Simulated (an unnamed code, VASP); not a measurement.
One calculation of BiPb4, two programs

File INCAR:

```
SYSTEM = BiPb4
PREC = Accurate ; ENCUT = 520
EDIFF = 1E-6 ; ISMEAR = -1
SIGMA = 0.08 ; LREAL = .False.
LASPH = .True. ; NELM = 100
ALGO = Normal ; ISIF = 2
LWAVE = .False. ; LCHARG = .True.
LDIPOL = .True. ; IDIPOL = 3
DIPOL = 0.5 0.5 0.500 ; GGA = PE
LELF = .True. ; LVHAR = .True.
LVACPOTAV = .True. ; NBANDS = 44
```

Contents of KPOINTS:

```
Automatic mesh
0
Gamma
  12 12 1
  0 0 0
```

Contents of POSCAR:

```
BiPb4
1.0
    3.5630884189      0.0000000000      0.0000000000
   -1.7815442094      3.0857250867      0.0000000000
    0.0000000000      0.0000000000     27.6370000000
Pb Bi
4 1
Direct
    0.8333333333      0.1666666667      0.2958165965
    0.1666666667      0.8333333333      0.3943969012
    0.8333333333      0.1666666667      0.6056030995
    0.1666666667      0.8333333333      0.7041834014
    0.5000000000      0.5000000000      0.5000000014
```

Input for the unnamed code:

```yaml
crystal:
  lattice:
    - [3.5630884189, 0.0, 0.0]
    - [-1.7815442094, 3.0857250867, 0.0]
    - [0.0, 0.0, 27.637]
  atoms:
    - { symbol: Pb, position: [0.8333333333, 0.1666666667, 0.2958165965] }
    - { symbol: Pb, position: [0.1666666667, 0.8333333333, 0.3943969012] }
    - { symbol: Bi, position: [0.5, 0.5, 0.5000000014] }
    - { symbol: Pb, position: [0.8333333333, 0.1666666667, 0.6056030995] }
    - { symbol: Pb, position: [0.1666666667, 0.8333333333, 0.7041834014] }
kpoints:
  mp_grid: { grid: [12, 12, 1] }
scf:
  occupations: { method: fermi_dirac, width: 0.08 }
hamiltonian:
  xc: pbe
  pseudopotentials: { kind: all_electron, lapw: { basis_error: 0.001 } }
output:
  forces: true
  stress: true
  eigenvalues: true
efield:
  axis: 3
  amplitude: 0
  dipole_correction: true
```

Alike in both runs: task single point; functional PBE; k mesh 12 × 12 × 1; occupations fermi-dirac, width 0.08 eV; no spin polarisation.

|  | VASP | unnamed code |
| --- | --- | --- |
| version | VASP 6.6.1 | unnamed code |
| potentials or method | VASP PAW PBE potentials, release 64 (Pb_d, Bi_d), cutoff 520 eV | all-electron LAPW, scalar-relativistic |

VASP gave:

| Property | Result |
| --- | --- |
| rms of the force components (eV/Å) | 0.051 |

Q: Which values does the unnamed code return?

A: rms of the force components (eV/Å): 0.050.

The unnamed code ran all-electron here, and VASP with PAW potentials.

Spin-orbit coupling is off throughout.

Run times:

|  | unnamed code | VASP |
| --- | --- | --- |
| wall time | 120 s | not given |
| run on | 2 threads | 1 core |
| processor | Arm Neoverse V1 | Intel Xeon 6975P-C (Granite Rapids) |
| launch command | `dft run input.yaml --threads 2 --pin off --max-ram 4096MiB --backend cpu --events-out ev --progress --plain --runs-dir out` | `mpirun -np 1 vasp_std > vasp.out` |

Each time is that of a single run on a host shared with other jobs, which can slow it. A run may also have computed things that aren't shown. The unnamed code was a development build.
